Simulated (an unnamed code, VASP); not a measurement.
**InP in VASP and in the unnamed code**

```
CELL_PARAMETERS angstrom
0.02198 2.93050 2.93050
2.93050 0.02198 2.93050
2.95248 2.95248 0.00000
ATOMIC_POSITIONS crystal
In 0.00000 0.00000 0.00000
P 0.75000 0.75000 0.75000
```

Change from the starting cell: strain +0.0150 x Voigt [0, 0, 0, 0, 0, 1], atoms carried along.

Alike in both runs: task single point; functional r2SCAN; k mesh 8 × 8 × 8; occupations gaussian, width 0.05 eV; no spin polarisation.

|  | VASP | unnamed code |
| --- | --- | --- |
| version | VASP 6.6.1 | unnamed code |
| potentials or method | VASP PAW PBE potentials, release 64 (In_d, P), cutoff 520 eV | scalar-relativistic, plane waves, PAW |
| valence electrons in the cell | 18 | 18 |

|  | VASP | unnamed code | unnamed code less VASP |
| --- | --- | --- | --- |
| gap on the k mesh at the Fermi level (eV) | 1.14 | 1.14 | -0.004 |
| least direct gap on the mesh (eV) | 1.14 | 1.14 | -0.004 |
| pressure (GPa) | 1.6 | 1.7 | +0.11 |
| traceless stress, the component that is largest in VASP (GPa) | -1.12 | -1.12 | -0.001 |
| rms of the force components (eV/Å) | 0.074 | 0.075 | +0.0012 |

VASP's potentials were made for PBE, not for r2SCAN. Atom by atom the forces differ by 0.001 eV/Å (rms over components).

Time and hardware:

- unnamed code: 22 s of wall time on 1 thread of an AMD EPYC (Zen 3), started by `dft run input.yaml --threads 1 --pin off --max-ram 2560MiB --backend cpu --events-out ev --progress --plain --runs-dir out`.

Each run was timed once on a shared host, so it is rough. A time includes anything else that the run computed. The unnamed code was a development build.
